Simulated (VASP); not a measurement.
# Si in VASP: notebook, part 2 of 2

VASP 6.6.1. The steps go on from the part before.

## Step 4: Single point, PBE

File INCAR:

```
SYSTEM = Si
PREC = Accurate
ENCUT = 400
EDIFF = 1E-6
ISMEAR = -1
SIGMA = 0.1568
LREAL = Auto
LASPH = .TRUE.
NELM = 120
ALGO = Normal
ISIF = 2
LWAVE = .FALSE.
LCHARG = .FALSE.
GGA = PE
ISYM = -1
NBANDS = 56
GGA_COMPAT = .FALSE.
```

File KPOINTS:

```
explicit points
1
Reciprocal
  0.25000000   0.25000000   0.25000000 1
```

File POSCAR:

```
Si
1.0
    7.2812860000      0.0138440000     -0.2431290000
    0.0138440000      7.4715990000     -0.0584000000
   -0.2431290000     -0.0584000000      7.1523540000
Si
20
Direct
    0.1650908954      0.1494768038      0.4747989025
    0.3029310699      0.6234369432     -0.2546811797
    0.7309486316      0.9631400401      0.0740995466
   -0.0273909069      0.2252951785      0.1476375071
    0.4027846598      0.9184332900      0.0835856469
   -0.1096490479      0.8955047237      0.5160482287
    0.1562867216      0.8909519426      0.7357067936
   -0.0329229465      0.6082763679      0.6300054243
   -0.3820037760      0.4323735733      0.7089982432
    0.5096872975      1.1873777862      0.4922738200
    0.5271622998      0.6498753459     -0.0290407657
    0.8813644446      0.2534496393      0.6304568699
    0.4639545641      1.1456325528      0.8535962776
    0.2691387257      0.4805980393      1.1117942924
    1.0016635056      0.5474918076      0.2562546496
    0.5621118361      0.8385535923      0.3756687964
    0.9002160082      0.6477862534     -0.0458268236
    0.4197891683      0.5315535883      0.4482674725
    0.0777939099     -0.1047302579      0.1127994655
    1.1563731914      0.2269931051     -0.0826663145
```

Potentials or basis: VASP PAW PBE potentials, release 64 (Si).

Run with:

```console
$ cat potpaw_PBE.64/Si/POTCAR > POTCAR
$ mpirun -np 1 vasp_std > vasp.out
```

OUTCAR:

```text
SYSTEM = Si
   PREC = Accurate
   ENCUT = 400
   EDIFF = 1E-6
   ISMEAR = -1
   LREAL = Auto
   LASPH = .TRUE.
   NELM = 120
   ISIF = 2
   GGA = PE
   ISYM = -1

 ion  position               nearest neighbor table
   1  0.165  0.149  0.475-  10 2.52  12 2.53   7 2.71   4 2.71   6 2.80
   2  0.303  0.623  0.745-  11 2.23   7 2.26  18 2.43   8 2.53   9 2.72  14 2.87
   3  0.731  0.963  0.074-   5 2.42  19 2.57   4 2.66  16 2.73  13 2.79  17 2.80  11 2.84
   4  0.973  0.225  0.148-  20 2.19  15 2.52  19 2.59   3 2.66   1 2.71  14 2.91
   5  0.403  0.918  0.084-  11 2.35  19 2.40  16 2.40   3 2.42  13 2.45   7 2.97  20 3.12
[... 228 lines left out ...]
  in kB        1.0984077    -46.6028593     -9.5137223     -4.6946304     35.0905744     49.9927593
  external PRESSURE =     -18.3393913 kB  Pullay stress =       0.0000000 kB

 VOLUME and BASIS-vectors are now :
 -----------------------------------------------------------------------------
  energy-cutoff  :      400.00
  volume of cell :      388.64
      direct lattice vectors                 reciprocal lattice vectors
     7.281286000  0.013844000 -0.243129000     0.137494796 -0.000218244  0.004672060
     0.013844000  7.471599000 -0.058400000    -0.000218244  0.133849048  0.001085478
    -0.243129000 -0.058400000  7.152354000     0.004672060  0.001085478  0.139981789

 POSITION                                       TOTAL-FORCE (eV/Angst)
 -----------------------------------------------------------------------------------
      1.08871      1.09139      3.34706        -0.849744     -0.373903     -0.226493
      2.03315      4.61874      5.22072        -1.157097     -0.792397     -1.537223
      5.31756      7.20199      0.29602         0.658509      0.152883      0.424003
      7.04907      1.68816      0.80633        -1.169336     -0.712403      1.769165
      2.92518      6.86286      0.44627        -0.430588     -0.052374      0.224903
      6.36983      6.67304      3.42219        -0.532571      0.808620     -0.965833
[... 12 lines left out ...]
      0.55141      6.68359      0.73558        -0.140227      0.358097      0.487831
      0.91871      1.64459      6.50982         0.348863      0.088635     -2.251041
 -----------------------------------------------------------------------------------
    total drift:                               -0.000606     -0.002298     -0.003505

  FREE ENERGIE OF THE ION-ELECTRON SYSTEM (eV)
  ---------------------------------------------------
  free  energy   TOTEN  =       -96.2569912148 eV

  energy  without entropy=      -95.5359034419  energy(sigma->0) =      -95.89644733
```

stdout:

```text
POSCAR found type information on POSCAR Si
 POSCAR found :  1 types and      20 ions
 scaLAPACK will be used
 LDA part: xc-table for (Slater+PW92), standard interpolation
 POSCAR, INCAR and KPOINTS ok, starting setup
 FFT: planning ... GRIDC
 FFT: planning ... GRID_SOFT
 FFT: planning ... GRID
 WAVECAR not read
 entering main loop
```

Run time: 55 s. Hardware: 1 thread of Intel Xeon 8259CL, shared host; peak memory 0.27 GiB.

Results:

```
Free energy   : -96.2570 eV
Pressure      : -1.8 GPa
Largest force : 2.280 eV/Å
```

Forces on the atoms (eV/Å):
```
Si  -0.850 -0.374 -0.226
Si  -1.157 -0.792 -1.537
Si   0.659  0.153  0.424
Si  -1.169 -0.712  1.769
Si  -0.431 -0.052  0.225
Si  -0.533  0.809 -0.966
Si   0.185  1.697  0.362
Si  -0.498 -0.982  0.025
Si   0.633  0.362  0.704
Si  -0.610 -1.224 -0.013
Si   1.516 -0.490  1.184
Si   1.340 -0.404  0.097
Si   0.175  0.060 -1.056
Si   1.389  0.062  0.390
Si  -0.387  0.516  0.295
Si   0.868  1.153  0.315
Si  -1.410  0.368  0.278
Si   0.072 -0.595 -0.506
Si  -0.140  0.358  0.488
Si   0.349  0.089 -2.251
```

Stress tensor (GPa, compression positive):
```
 0.11 -0.47  5.00
-0.47 -4.66  3.51
 5.00  3.51 -0.95
```

Caveat: the atoms stand as in a frame of molecular dynamics.

## Step 5: Single point, PBE

This run uses another cell than the first one, of 19.61 Å³/atom.

File INCAR:

```
SYSTEM = Si
PREC = Accurate
ENCUT = 520
EDIFF = 1E-6
ISMEAR = 0
SIGMA = 0.1
LREAL = Auto
LASPH = .True.
NELM = 60
ALGO = Normal
ISIF = 2
LWAVE = .False.
LCHARG = .False.
GGA = PE
ISYM = 0
NBANDS = 56
```

File KPOINTS:

```
Automatic mesh
0
Gamma
  2 2 2
  0.5 0.5 0.5
```

File POSCAR:

```
Si
1.0
    7.0943079705      0.3621679124     -0.2658166936
    0.3609454155      7.5937477764     -0.3555152276
   -0.2557615734     -0.3537255563      7.3213296640
Si
20
Direct
   -0.0065548704      0.1354061968      0.3974071938
    0.1248546807      0.4719483475      0.7326079975
    0.6712761549      0.9432961472      0.0156108879
    0.9231715346      0.1240469255      0.0784008391
    0.5155858305      0.8726363410      0.2737003195
    0.9943601091      0.9227215680      0.6243880942
    0.2443866814      0.7469332309      0.8552611300
    0.7854227876      0.5117512693      0.6529510588
    0.5247085310      0.3952983271      0.7798775548
    0.4914651397      0.0828076075      0.5363262625
    0.4773166611      0.5898919350      0.0713722974
    0.7819032512      0.1889115814      0.6529354112
    0.4042982874     -0.0015931686      0.8145324438
    0.2737848674      0.4130561543      0.1939952273
    1.0099072692      0.6289387129      0.2141622522
    0.7972321489      0.7260639850      0.4441363859
    0.7801953606      0.6374042139      0.9656641057
    0.2538613102      0.3059666312      0.4760167742
    0.1612879739      0.8788358767      0.1551216383
    0.1759053256      0.2320425276      0.9318161703
```

Potentials or basis: VASP PAW PBE potentials, release 64 (Si).

Run with:

```console
$ cat potpaw_PBE.64/Si/POTCAR > POTCAR
$ mpirun -np 1 vasp_std > vasp.out
```

OUTCAR:

```text
SYSTEM = Si
   PREC = Accurate
   ENCUT = 520
   EDIFF = 1E-6
   ISMEAR = 0
   LREAL = Auto
   LASPH = .True.
   NELM = 60
   ISIF = 2
   GGA = PE
   ISYM = 0

 ion  position               nearest neighbor table
   1  0.993  0.135  0.397-   4 2.35  18 2.37   6 2.43  12 2.47  19 2.75
   2  0.125  0.472  0.733-  18 2.35   7 2.41  20 2.43   8 2.44   9 2.85
   3  0.671  0.943  0.016-  13 2.34   4 2.36  17 2.38   5 2.39
   4  0.923  0.124  0.078-   1 2.35   3 2.36  20 2.41  19 2.47
   5  0.516  0.873  0.274-  10 2.39   3 2.39  16 2.50  11 2.52  19 2.60
   6  0.994  0.923  0.624-  16 2.39  12 2.40   1 2.43   7 2.71
   7  0.244  0.747  0.855-  13 2.37   2 2.41  19 2.42  11 2.50   6 2.71
   8  0.785  0.512  0.653-  16 2.35  17 2.40   9 2.41   2 2.44  12 2.46
   9  0.525  0.395  0.780-   8 2.41  12 2.46  11 2.50   2 2.85  10 2.85  17 2.89  18 2.91
  10  0.491  0.083  0.536-  18 2.32  13 2.34  12 2.36   5 2.39   9 2.85
  11  0.477  0.590  0.071-  14 2.35  17 2.41   7 2.50   9 2.50   5 2.52  19 3.04
  12  0.782  0.189  0.653-  10 2.36   6 2.40   8 2.46   9 2.46   1 2.47
  13  0.404  0.998  0.815-  10 2.34   3 2.34   7 2.37  20 2.42
  14  0.274  0.413  0.194-  18 2.31  11 2.35  20 2.36  15 2.37
  15  0.010  0.629  0.214-  17 2.36  16 2.37  19 2.37  14 2.37
  16  0.797  0.726  0.444-   8 2.35  15 2.37   6 2.39   5 2.50
  17  0.780  0.637  0.966-  15 2.36   3 2.38   8 2.40  11 2.41   9 2.89
  18  0.254  0.306  0.476-  14 2.31  10 2.32   2 2.35   1 2.37   9 2.91
  19  0.161  0.879  0.155-  15 2.37   7 2.42   4 2.47   5 2.60   1 2.75  11 3.04
  20  0.176  0.232  0.932-  14 2.36   4 2.41  13 2.42   2 2.43

IMPORTANT INFORMATION: All symmetrisations will be switched off!
NOSYMM: (Re-)initialisation of all symmetry stuff for point group C_1.

----------------------------------------------------------------------------------------

                                     Primitive cell

  volume of cell :     392.1189

  direct lattice vectors                    reciprocal lattice vectors
     7.094307971  0.362167912 -0.265816694     0.141463668 -0.006507397  0.004627457
     0.360945415  7.593747776 -0.355515228    -0.006522319  0.132285853  0.006163461
    -0.255761573 -0.353725556  7.321329664     0.004819428  0.006187382  0.137054511

  length of vectors
     7.108518108  7.610629275  7.334330494     0.141688845  0.132589879  0.137278730

  position of ions in fractional coordinates (direct lattice)
     0.993445130  0.135406197  0.397407194
     0.124854681  0.471948348  0.732607997
     0.671276155  0.943296147  0.015610888
     0.923171535  0.124046925  0.078400839
     0.515585831  0.872636341  0.273700320
     0.994360109  0.922721568  0.624388094
[... 12 lines left out ...]
     0.161287974  0.878835877  0.155121638
     0.175905326  0.232042528  0.931816170

  ion indices of the primitive-cell ions
   primitive index   ion index
                 1           1
                 2           2
                 3           3
                 4           4
                 5           5
                 6           6
[... 12 lines left out ...]
                19          19
                20          20

----------------------------------------------------------------------------------------

 KPOINTS: Automatic mesh

Automatic generation of k-mesh.
 Grid dimensions read from file:
 generate k-points for:    2    2    2

 Generating k-lattice:

  Cartesian coordinates                     Fractional coordinates (reciprocal lattice)
     0.070731834 -0.003253698  0.002313728     0.500000000 -0.000000000  0.000000000
    -0.003261160  0.066142927  0.003081730     0.000000000  0.500000000  0.000000000
     0.002409714  0.003093691  0.068527256     0.000000000  0.000000000  0.500000000

  Length of vectors
     0.070844423  0.066294939  0.068639365

  Shift w.r.t. Gamma in fractional coordinates (k-lattice)
     0.500000000  0.500000000  0.500000000

 Subroutine IBZKPT returns following result:
 ===========================================

 Found      4 irreducible k-points:

 Following reciprocal coordinates:
            Coordinates               Weight
  0.250000  0.250000  0.250000      2.000000
 -0.250000  0.250000  0.250000      2.000000
  0.250000 -0.250000  0.250000      2.000000
 -0.250000 -0.250000  0.250000      2.000000
   k-points           NKPTS =      4   k-points in BZ     NKDIM =      4   number of bands    NBANDS=     56
   number of dos      NEDOS =    301   number of ions     NIONS =     20
   total plane-waves  NPLWV = 181440
   dimension x,y,z NGX =    54 NGY =   60 NGZ =   56
   dimension x,y,z NGXF=   108 NGYF=  120 NGZF=  112
   ions per type =              20
   NGX,Y,Z   is equivalent  to a cutoff of  12.63, 13.11, 12.69 a.u.
   NGXF,Y,Z  is equivalent  to a cutoff of  25.26, 26.21, 25.39 a.u.
 SYSTEM =  Si
   PREC   = accura    normal or accurate (medium, high low for compatibility)
   ISTART =      0    job   : 0-new  1-cont  2-samecut
   ICHARG =      2    charge: 1-file 2-atom 10-const
   ISPIN  =      1    spin polarized calculation?
   LNONCOLLINEAR =      F non collinear calculations
   LSORBIT =      F    spin-orbit coupling
   LASPH  =      T    aspherical Exc in radial PAW
   ENCUT  =  520.0 eV  38.22 Ry    6.18 a.u.  13.22 14.15 13.64*2*pi/ulx,y,z
   NELM   =     60;   NELMIN=  2; NELMDL= -5     # of ELM steps
   EDIFF  = 0.1E-05   stopping-criterion for ELM
   LREAL  =      T    real-space projection
   EDIFFG = 0.1E-04   stopping-criterion for IOM
   NSW    =      0    number of steps for IOM
   IBRION =     -1    ionic relax: 0-MD 1-quasi-New 2-CG
   NFREE  =      0    steps in history (QN), initial steepest desc. (CG)
   ISIF   =      2    stress and relaxation
   ISYM   =      0    0-nonsym 1-usesym 2-fastsym
   POTIM  = 0.5000    time-step for ionic-motion
   TEBEG  =    0.0;   TEEND  =   0.0 temperature during run
   PSTRESS=    0.0 pullay stress
   NELECT =      80.0000    total number of electrons
   NUPDOWN=      -1.0000    fix difference up-down
   EMIN   =  10.00;   EMAX   =-10.00  energy-range for DOS
   EFERMI =   0.00;   METHOD = LEGACY
   ISMEAR =     0;   SIGMA  =   0.10  broadening in eV -4-tet -1-fermi 0-gaus
   EFERMI_NEDOS =   21; number of points for ismear=-14 and -15
   IALGO  =     38    algorithm
   IMIX   =      4    mixing-type and parameters
     AMIX     =   0.40;   BMIX     =  1.00
     AMIX_MAG =   1.60;   BMIX_MAG =  1.00
  volume/ion in A,a.u.               =      19.61       132.31
  Fermi-wavevector in a.u.,A,eV,Ry     =   0.963753  1.821228 12.637351  0.928819
  Thomas-Fermi vector in A             =   2.093325
   LORBIT       =      0    0 simple, 1 ext, 2 COOP (PROOUT), +10 PAW based schemes
   GGA     = PE    functional components
   LHFCALC =     F    Hartree Fock is set to
   AEXX    =    0.0000 exact exchange contribution
   IVDW    =     0    specifies the selected vdW correction
   LEPSILON=     F    determine dielectric tensor
   LRPA    =     F    only Hartree local field effects (RPA)
 non-spin polarized calculation
 Gauss-broadening in eV      SIGMA  =   0.10
  energy-cutoff  :      520.00
  volume of cell :      392.12
 maximum number of plane-waves:     10565
 NGX is ok and might be reduce to    54

 number of electron      79.9999999 magnetization

 Free energy of the ion-electron system (eV)
  ---------------------------------------------------
  ext. energy  EPLUGINS =         0.00000000
  ---------------------------------------------------
  free energy    TOTEN  =      -102.06965973 eV

  energy without entropy =     -102.03192064  energy(sigma->0) =     -102.05079018

 E-fermi :   6.3026     XC(G=0):  -9.5395

 val. band max:        6.0045520299   @ k =   0.2500  -0.2500   0.2500
 cond. band min:       6.3118884505   @ k =  -0.2500   0.2500   0.2500
 fundamental gap:      0.3073364206
 Fermi energy:         6.3025947105

 k-point     1 :       0.2500    0.2500    0.2500
  band No.  band energies     occupation
      1      -5.9913      2.00000
      2      -5.3124      2.00000
      3      -4.7212      2.00000
      4      -4.3240      2.00000
      5      -4.1385      2.00000
      6      -3.3371      2.00000
[... 209 lines left out ...]
     51       8.7621      0.00000
     52       8.9221      0.00000
 [bands above 52 left out]

------------------------ aborting loop because EDIFF is reached ----------------------------------------

  FORCE on cell =-STRESS in cart. coord.  units (eV):
  Direction    XX          YY          ZZ          XY          YZ          ZX
  --------------------------------------------------------------------------------------
  -------------------------------------------------------------------------------------
  Total       -0.1841483     -0.0569381     -0.1124017      0.0761717     -0.0306391     -0.0477330
  in kB       -0.7524202     -0.2326463     -0.4592676      0.3112334     -0.1251896     -0.1950347
  external PRESSURE =      -0.4814447 kB  Pullay stress =       0.0000000 kB

 VOLUME and BASIS-vectors are now :
 -----------------------------------------------------------------------------
  energy-cutoff  :      520.00
  volume of cell :      392.12
      direct lattice vectors                 reciprocal lattice vectors
     7.094307971  0.362167912 -0.265816694     0.141463668 -0.006507397  0.004627457
     0.360945415  7.593747776 -0.355515228    -0.006522319  0.132285853  0.006163461
    -0.255761573 -0.353725556  7.321329664     0.004819428  0.006187382  0.137054511

 POSITION                                       TOTAL-FORCE (eV/Angst)
 -----------------------------------------------------------------------------------
      6.99504      1.24746      2.59734        -0.004544      0.002975      0.001676
      0.86873      3.36993      5.16269        -0.003000      0.011727      0.003757
      5.09873      7.40075     -0.39950         0.011673      0.009285     -0.007101
      6.57399      1.24859      0.28450         0.006121     -0.010625      0.012741
      3.90270      6.71649      1.55656        -0.011497      0.010054      0.013384
      7.22765      7.14618      3.97899         0.003003      0.008657     -0.001779
[... 12 lines left out ...]
      1.42176      6.67720      0.78038        -0.000539     -0.012720     -0.005592
      1.09336      1.49617      6.69288        -0.010371      0.005723     -0.005262
 -----------------------------------------------------------------------------------
    total drift:                                0.000863     -0.005616     -0.003697

  FREE ENERGIE OF THE ION-ELECTRON SYSTEM (eV)
  ---------------------------------------------------
  free  energy   TOTEN  =      -102.0696597285 eV

  energy  without entropy=     -102.0319206359  energy(sigma->0) =     -102.05079018
```

Wall time 2.5 min (1 thread of Intel Xeon Platinum 8488C (Sapphire Rapids), shared host); peak memory 0.4 GiB.

What came out:

* Free energy: -102.0697 eV
* Pressure: 0.0 GPa
* Largest force: 0.020 eV/Å
* Band gap on the k mesh: zero (bands 40 and 41 overlap by 0.03 eV)

Forces in eV/Å, atoms in the order of the input:
```
Si  -0.005  0.003  0.002
Si  -0.003  0.012  0.004
Si   0.012  0.009 -0.007
Si   0.006 -0.011  0.013
Si  -0.011  0.010  0.013
Si   0.003  0.009 -0.002
Si  -0.001 -0.006  0.005
Si  -0.001  0.009  0.005
Si   0.004  0.008 -0.012
Si  -0.008 -0.008 -0.010
Si   0.002  0.003 -0.017
Si   0.006 -0.016  0.005
Si  -0.011 -0.011  0.007
Si  -0.011  0.000  0.001
Si   0.004  0.002 -0.006
Si   0.003 -0.008  0.005
Si   0.006  0.000  0.001
Si   0.017  0.002  0.005
Si  -0.001 -0.013 -0.006
Si  -0.010  0.006 -0.005
```

Caveat: the k points lie up to 0.45 Å⁻¹ apart.

## Step 6: The runs side by side

| cell | k mesh | cutoff (eV) | smearing | pressure (GPa) | largest force (eV/Å) |
| --- | --- | --- | --- | --- | --- |
| a = 7.285, b = 7.472, c = 7.157 Å, angles 90.9, 93.9, 89.8°, 20 atoms, atomic positions A | 1 × 1 × 1, shifted | 400 | fermi-dirac 0.1568 eV | -0.8 | 2.41 |
| a = 7.285, b = 7.472, c = 7.157 Å, angles 90.9, 93.9, 89.8°, 20 atoms, atomic positions B | 1 × 1 × 1, shifted | 400 | fermi-dirac 0.1568 eV | 0.5 | 3.54 |
| a = 7.285, b = 7.472, c = 7.157 Å, angles 90.9, 93.9, 89.8°, 20 atoms, atomic positions C | 1 × 1 × 1, shifted | 400 | fermi-dirac 0.1568 eV | -1.8 | 2.28 |
| a = 7.109, b = 7.611, c = 7.334 Å, angles 95.5, 94.3, 84.3°, 20 atoms, atomic positions D | 2 × 2 × 2, shifted | 520 | gaussian 0.1 eV | 0.0 | 0.02 |

Alike in all rows: task single point; level PBE; potentials or basis VASP PAW PBE potentials, release 64 (Si); no spin polarisation.

Caveats: some runs use coarse meshes; the atoms stand as in a frame of molecular dynamics (at least some runs).

Total energies depend on the potentials used, so only differences within one code and one set of settings carry meaning.

The gap in the log of VASP goes by the Fermi energy; the results here count the filled bands.